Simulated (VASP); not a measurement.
# Bi (P6/mmm) in VASP: relaxation of cell and atoms with r2SCAN

Aim: the relaxation of cell and atoms of Bi with r2SCAN.

Program: VASP 6.6.1. These are calculated values, not measurements. Logs are shortened: lines on timing, memory, paths and dates and some standing lists are left out, and cuts for length are marked.

## Step 1: The cell of the first run

The structure is hexagonal, space group P6/mmm (No. 191). Conventional cell: a = 5.646 Å, b = 5.646 Å, c = 3.461 Å, α = 90.00°, β = 90.00°, γ = 120.00°. Within 4.5 Å of Bi (site symmetry 6/mmm) lie 14 Bi at 3.46 to 3.69 Å. Bi (site symmetry -6m2) has 11 Bi at 3.26 to 3.69 Å within 4.3 Å.

This isn't the form of Bi at room conditions, which is rhombohedral.

## Step 2: Relaxation of cell and atoms, r2SCAN

POSCAR reads:

```
Bi
1.0
    5.6460260353      0.0000000000      0.0000000000
   -2.8230130177      4.8896019770      0.0000000000
    0.0000000000      0.0000000000      3.4610139597
Bi
3
Direct
    0.0000000000      0.0000000000      0.0000000000
    0.3333333333      0.6666666667      0.5000000000
    0.6666666667      0.3333333333      0.5000000000
```

INCAR.step1 reads:

```
PREC = Accurate ; ENCUT = 550
ISMEAR = -1 ; SIGMA = 0.1
LREAL = False ; LASPH = True
NELM = 120 ; GGA = PE
ALGO = Normal ; EDIFF = 1E-5
LWAVE = True ; LCHARG = False
GGA_COMPAT = False ; IBRION = 2
ISIF = 3 ; EDIFFG = -0.005
NELMIN = 4 ; NSW = 100
```

INCAR.step2 reads:

```
PREC = Accurate ; ENCUT = 550
EDIFF = 1E-7 ; ISMEAR = -1
SIGMA = 0.1 ; LREAL = False
LASPH = True ; NELM = 120
ALGO = Normal ; ISIF = 3
LWAVE = False ; LCHARG = False
METAGGA = R2SCAN ; LMIXTAU = True
IBRION = 2 ; NSW = 80
EDIFFG = -0.01 ; ISTART = 1
GGA_COMPAT = False ; NELMIN = 4
```

KPOINTS reads:

```
regular mesh
0
Gamma
  7 7 9
```

Potentials or basis: VASP PAW PBE potentials, release 64 (Bi_d).

On the command line:

```bash
$ cat potpaw_PBE.64/Bi_d/POTCAR > POTCAR
$ cp INCAR.step1 INCAR
$ mpirun -np 1 vasp_std > vasp.out
$ cp INCAR.step2 INCAR
$ mpirun -np 1 vasp_std > vasp.out
```

OUTCAR:

```text
PREC = Accurate
   ENCUT = 550
   EDIFF = 1E-7
   ISMEAR = -1
   LREAL = False
   LASPH = True
   NELM = 120
   ISIF = 3
   METAGGA = R2SCAN
   IBRION = 2
   NSW = 80
   EDIFFG = -0.01
   ISTART = 1
   NELMIN = 4

 ion  position               nearest neighbor table
   1  0.000  0.000  0.000-   2 3.69   3 3.69   2 3.69   3 3.69   3 3.69   3 3.69   2 3.69   2 3.69
                             3 3.69   3 3.69   2 3.69   2 3.69
   2  0.333  0.667  0.500-   3 3.26   3 3.26   3 3.26   1 3.69   1 3.69   1 3.69   1 3.69   1 3.69
                             1 3.69
   3  0.667  0.333  0.500-   2 3.26   2 3.26   2 3.26   1 3.69   1 3.69   1 3.69   1 3.69   1 3.69
                             1 3.69

  LATTYP: Found a hexagonal cell.
 ALAT       =     5.6460260353
 C/A-ratio  =     0.6130000000

  Lattice vectors:

 A1 = (   5.6460260353,   0.0000000000,   0.0000000000)
 A2 = (  -2.8230130177,   4.8896019770,   0.0000000000)
 A3 = (   0.0000000000,   0.0000000000,   3.4610139597)

Analysis of symmetry for initial positions (statically):
=====================================================================
 Subroutine PRICEL returns:
 Original cell was already a primitive cell.

 Routine SETGRP: Setting up the symmetry group for a
 hexagonal supercell.

 Subroutine GETGRP returns: Found 24 space group operations
 (whereof 24 operations were pure point group operations)
 out of a pool of 24 trial point group operations.

The static configuration has the point symmetry D_6h.

Analysis of symmetry for dynamics (positions and initial velocities):
=====================================================================
 Subroutine PRICEL returns:
 Original cell was already a primitive cell.

 Routine SETGRP: Setting up the symmetry group for a
 hexagonal supercell.

 Subroutine GETGRP returns: Found 24 space group operations
 (whereof 24 operations were pure point group operations)
 out of a pool of 24 trial point group operations.

The dynamic configuration has the point symmetry D_6h.

 Subroutine INISYM returns: Found 24 space group operations
 (whereof 24 operations are pure point group operations),
 and found     1 'primitive' translations

----------------------------------------------------------------------------------------

                                     Primitive cell

  volume of cell :      95.5476

  direct lattice vectors                    reciprocal lattice vectors
     5.646026035  0.000000000  0.000000000     0.177115726  0.102257812  0.000000000
    -2.823013018  4.889601977  0.000000000     0.000000000  0.204515624  0.000000000
     0.000000000  0.000000000  3.461013960     0.000000000  0.000000000  0.288932669

  length of vectors
     5.646026035  5.646026035  3.461013960     0.204515624  0.204515624  0.288932669

  position of ions in fractional coordinates (direct lattice)
     0.000000000  0.000000000  0.000000000
     0.333333333  0.666666667  0.500000000
     0.666666667  0.333333333  0.500000000

  ion indices of the primitive-cell ions
   primitive index   ion index
                 1           1
                 2           2
                 3           3

----------------------------------------------------------------------------------------

 KPOINTS: regular mesh

Automatic generation of k-mesh.
 Grid dimensions read from file:
 generate k-points for:    7    7    9

 Generating k-lattice:

  Cartesian coordinates                     Fractional coordinates (reciprocal lattice)
     0.025302247  0.014608259  0.000000000     0.142857143  0.000000000  0.000000000
     0.000000000  0.029216518  0.000000000     0.000000000  0.142857143  0.000000000
     0.000000000  0.000000000  0.032103630     0.000000000  0.000000000  0.111111111

  Length of vectors
     0.029216518  0.029216518  0.032103630

  Shift w.r.t. Gamma in fractional coordinates (k-lattice)
     0.000000000  0.000000000  0.000000000

 Subroutine IBZKPT returns following result:
 ===========================================

 Found     40 irreducible k-points:

 Following reciprocal coordinates:
            Coordinates               Weight
  0.000000  0.000000  0.000000      1.000000
  0.142857  0.000000  0.000000      6.000000
  0.285714 -0.000000  0.000000      6.000000
  0.428571 -0.000000  0.000000      6.000000
  0.142857  0.142857  0.000000      6.000000
  0.285714  0.142857  0.000000     12.000000
[... 16 lines left out ...]
  0.428571  0.142857  0.222222     12.000000
  0.285714  0.285714  0.222222     12.000000
 [... further k-points ...]
   k-points           NKPTS =     40   k-points in BZ     NKDIM =     40   number of bands    NBANDS=     27
   number of dos      NEDOS =    301   number of ions     NIONS =      3
   total plane-waves  NPLWV =  64512
   dimension x,y,z NGX =    48 NGY =   48 NGZ =   28
   dimension x,y,z NGXF=    96 NGYF=   96 NGZF=   56
   ions per type =               3
   NGX,Y,Z   is equivalent  to a cutoff of  14.13, 14.13, 13.45 a.u.
   NGXF,Y,Z  is equivalent  to a cutoff of  28.27, 28.27, 26.90 a.u.
 SYSTEM =  unknown system
   PREC   = accura    normal or accurate (medium, high low for compatibility)
   ISTART =      1    job   : 0-new  1-cont  2-samecut
   ICHARG =      0    charge: 1-file 2-atom 10-const
   ISPIN  =      1    spin polarized calculation?
   LNONCOLLINEAR =      F non collinear calculations
   LSORBIT =      F    spin-orbit coupling
   LASPH  =      T    aspherical Exc in radial PAW
   ENCUT  =  550.0 eV  40.42 Ry    6.36 a.u.  10.80 10.80  6.62*2*pi/ulx,y,z
   NELM   =    120;   NELMIN=  4; NELMDL=  0     # of ELM steps
   EDIFF  = 0.1E-06   stopping-criterion for ELM
   LREAL  =      F    real-space projection
   EDIFFG = -.1E-01   stopping-criterion for IOM
   NSW    =     80    number of steps for IOM
   IBRION =      2    ionic relax: 0-MD 1-quasi-New 2-CG
   NFREE  =      1    steps in history (QN), initial steepest desc. (CG)
   ISIF   =      3    stress and relaxation
   ISYM   =      2    0-nonsym 1-usesym 2-fastsym
   POTIM  = 0.5000    time-step for ionic-motion
   TEBEG  =    0.0;   TEEND  =   0.0 temperature during run
   PSTRESS=    0.0 pullay stress
   NELECT =      45.0000    total number of electrons
   NUPDOWN=      -1.0000    fix difference up-down
   EMIN   =  10.00;   EMAX   =-10.00  energy-range for DOS
   EFERMI =   0.00;   METHOD = LEGACY
   ISMEAR =    -1;   SIGMA  =   0.10  broadening in eV -4-tet -1-fermi 0-gaus
   EFERMI_NEDOS =   21; number of points for ismear=-14 and -15
   IALGO  =     38    algorithm
   IMIX   =      4    mixing-type and parameters
     AMIX     =   0.40;   BMIX     =  1.00
     AMIX_MAG =   1.60;   BMIX_MAG =  1.00
  volume/ion in A,a.u.               =      31.85       214.93
  Fermi-wavevector in a.u.,A,eV,Ry     =   1.273715  2.406973 22.073427  1.622351
  Thomas-Fermi vector in A             =   2.406523
   LORBIT       =      0    0 simple, 1 ext, 2 COOP (PROOUT), +10 PAW based schemes
   METAGGA = R2SCAN    functional components
   LHFCALC =     F    Hartree Fock is set to
   AEXX    =    0.0000 exact exchange contribution
   IVDW    =     0    specifies the selected vdW correction
   LEPSILON=     F    determine dielectric tensor
   LRPA    =     F    only Hartree local field effects (RPA)
 conjugate gradient relaxation of ions
 non-spin polarized calculation
  energy-cutoff  :      550.00
  volume of cell :       95.55
 maximum number of plane-waves:      2821
 NGX is ok and might be reduce to    48

--------------------------------------- Ionic step        1  -------------------------------------------

 number of electron      45.0000003 magnetization

 Free energy of the ion-electron system (eV)
  ---------------------------------------------------
  ext. energy  EPLUGINS =         0.00000000
  ---------------------------------------------------
  free energy    TOTEN  =      -174.78586680 eV

  energy without entropy =     -174.72014629  energy(sigma->0) =     -174.75300655

------------------------ aborting loop because EDIFF is reached ----------------------------------------

  FORCE on cell =-STRESS in cart. coord.  units (eV):
  Direction    XX          YY          ZZ          XY          YZ          ZX
  --------------------------------------------------------------------------------------
  -------------------------------------------------------------------------------------
  Total        0.0381127      0.0381127     -1.1694028     -0.0000000     -0.0000000      0.0000000
  in kB        0.6390873      0.6390873    -19.6089781     -0.0000000     -0.0000000      0.0000000
  external PRESSURE =      -6.1102678 kB  Pullay stress =       0.0000000 kB
[... 207 lines left out ...]
  energy  without entropy=     -174.7413844357  energy(sigma->0) =     -174.77510925

--------------------------------------- Ionic step        7  -------------------------------------------

 number of electron      45.0000006 magnetization

 Free energy of the ion-electron system (eV)
  ---------------------------------------------------
  ext. energy  EPLUGINS =         0.00000000
  ---------------------------------------------------
  free energy    TOTEN  =      -174.80897985 eV

  energy without entropy =     -174.74147161  energy(sigma->0) =     -174.77522573

 E-fermi :   7.6822     XC(G=0): -10.9900

 val. band max:        7.6786768171   @ k =   0.4286   0.1429   0.4444
 cond. band min:       7.7059729868   @ k =   0.1429   0.1429   0.3333
 fundamental gap:      0.0272961698
 Fermi energy:         7.6822055700

 k-point     1 :       0.0000    0.0000    0.0000
  band No.  band energies     occupation
      1     -16.1702      2.00000
      2     -16.0681      2.00000
      3     -16.0589      2.00000
      4     -16.0470      2.00000
      5     -16.0470      2.00000
      6     -15.9691      2.00000
[... 709 lines left out ...]
     26      10.3144      0.00000
     27      11.1647      0.00000

 [... further k-points ...]

------------------------ aborting loop because EDIFF is reached ----------------------------------------

  FORCE on cell =-STRESS in cart. coord.  units (eV):
  Direction    XX          YY          ZZ          XY          YZ          ZX
  --------------------------------------------------------------------------------------
  -------------------------------------------------------------------------------------
  Total        0.0054248      0.0054248      0.0009068     -0.0000000      0.0000000     -0.0000000
  in kB        0.0919386      0.0919386      0.0153686     -0.0000000      0.0000000     -0.0000000
  external PRESSURE =       0.0664153 kB  Pullay stress =       0.0000000 kB
[... 18 lines left out ...]
  FREE ENERGIE OF THE ION-ELECTRON SYSTEM (eV)
  ---------------------------------------------------
  free  energy   TOTEN  =      -174.8089798495 eV

  energy  without entropy=     -174.7414716053  energy(sigma->0) =     -174.77522573

 reached required accuracy - stopping structural energy minimisation
```

It took 68 min on 1 thread of Intel Xeon Platinum 8259CL at 2.50GHz (Skylake/Cascade Lake), shared host; peak memory 0.32 GiB.

Results:

```yaml
Free_energy: -174.8090 eV
Relaxed_volume: 31.51 Å³/atom
Relaxed_cell: a = 5.705 Å, b = 5.705 Å, c = 3.353 Å, α = 90.00°, β = 90.00°, γ = 120.00°
Space_group_after_relaxing_to_0.1_Å: P6/mmm (No. 191)
Energy_gained_by_relaxing: 7.7 meV/atom
Ionic_steps: 7
Pressure_after_relaxing: 0.0 GPa
Band_gap_on_the_k_mesh: zero (an odd number of electrons rules out a gap without spin polarisation)
```

The path:
```csv
step,energy change (eV),largest force (eV/Å),pressure (GPa),volume (Å³)
1,0.0000,0.0000,-0.61,95.55
2,-0.0156,0.0000,0.34,93.87
3,-0.0172,0.0000,0.74,93.23
4,-0.0222,0.0000,0.19,94.29
5,-0.0226,0.0000,0.29,94.07
6,-0.0230,0.0000,-0.14,94.78
7,-0.0231,0.0000,0.01,94.54
```

Final structure:
```
Bi
1.0
     5.70548    0.00000    0.00000
    -2.85274    4.94109    0.00000
     0.00000    0.00000    3.35339
Bi
3
Direct
  0.00000 0.00000 0.00000
  0.33333 0.66667 0.50000
  0.66667 0.33333 0.50000
```

Levels at points of the mesh, in eV from the Fermi level:
| k point | band 19 | band 20 | band 21 | band 22 | band 23 | band 24 | band 25 | band 26 | band 27 |
| --- | --- | --- | --- | --- | --- | --- | --- | --- | --- |
| (0.00, 0.00, 0.00) | -3.62 | -3.62 | -3.37 | -3.37 | 1.87 | 5.05 | 5.05 | 5.74 | 5.75 |

Caveat: the PAW data sets were made with another functional, which shifts forces and pressure a little; spin-orbit coupling is left out, which moves the levels of the heavy elements.

The gap in the log of VASP goes by the Fermi energy; the results here count the filled bands.